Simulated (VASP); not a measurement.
Set up this calculation in VASP 6.6.1, as the native input.

```yaml
Task: single point
Functional: PBE
Potentials_or_basis: VASP PAW PBE potentials, release 64 (Li_sv, Al, O)
Cutoff: 750 eV
k_mesh: 8 × 6 × 2
Occupations: gaussian, width 0.1 eV
Spin: collinear spin, ferromagnetic start
Starting_moments: "[0.0, 0.0, 0.0, 0.0, 0.0, 1.0] μB"
Dipole_correction: no
Further_INCAR_settings: ALGO = Normal; EDIFF = 1e-06; NBANDS = 24
```

The structure of LiAl4O lies in POSCAR:

```
LiAl4O
1.0
    2.8113930762      0.0000000000      0.0000000000
    1.3915122033      2.5561794679      0.0000000000
    1.1219330241      0.1280674959     13.8845766058
Li Al O
1 4 1
Direct
    0.8013628149      0.1129618086      0.4682959075
    0.1949494343      0.4687412847      0.3039172484
    0.9258263302      0.1466722808      0.1339411314
    0.3517913137      0.7350975853      0.8027018482
    0.0653058108      0.4583973798      0.6301438628
    0.6607642961      0.0781296608      0.8553960016
```

The input as run:

INCAR

```
SYSTEM = LiAl4O
PREC = Accurate
ENCUT = 750
EDIFF = 1E-6
ISMEAR = 0
SIGMA = 0.1
LREAL = .False.
LASPH = .True.
NELM = 200
ALGO = Normal
ISIF = 2
LWAVE = .False.
LCHARG = .True.
ISPIN = 2
MAGMOM = 0 0 0 0 0 1
LORBIT = 11
GGA = PE
LELF = .True.
LVHAR = .True.
NBANDS = 24
GGA_COMPAT = .False.
```

KPOINTS

```
Automatic mesh
0
Gamma
  8 6 2
  0 0 0
```

Potentials or basis: VASP PAW PBE potentials, release 64 (Li_sv, Al, O).

Command:

```sh
$ cat potpaw_PBE.64/Li_sv/POTCAR potpaw_PBE.64/Al/POTCAR potpaw_PBE.64/O/POTCAR > POTCAR
$ mpirun -np 1 vasp_std > vasp.out
```

Results of the run:

| Quantity | Value |
| --- | --- |
| Pressure | -0.2 GPa |
| Largest force | 0.149 eV/Å |
| Net moment | 0.00 μB per cell |
| Valence electrons inside the program's atomic spheres | Li 2.10; Al 0.77, 0.75, 0.76, 0.78; O 5.15 |

Caveat: the k points lie up to 0.38 Å⁻¹ apart.

Wall time 4.9 min on 1 thread of Oxide Virtual Turin-like Processor, with other jobs on the host, peak memory 0.53 GiB.
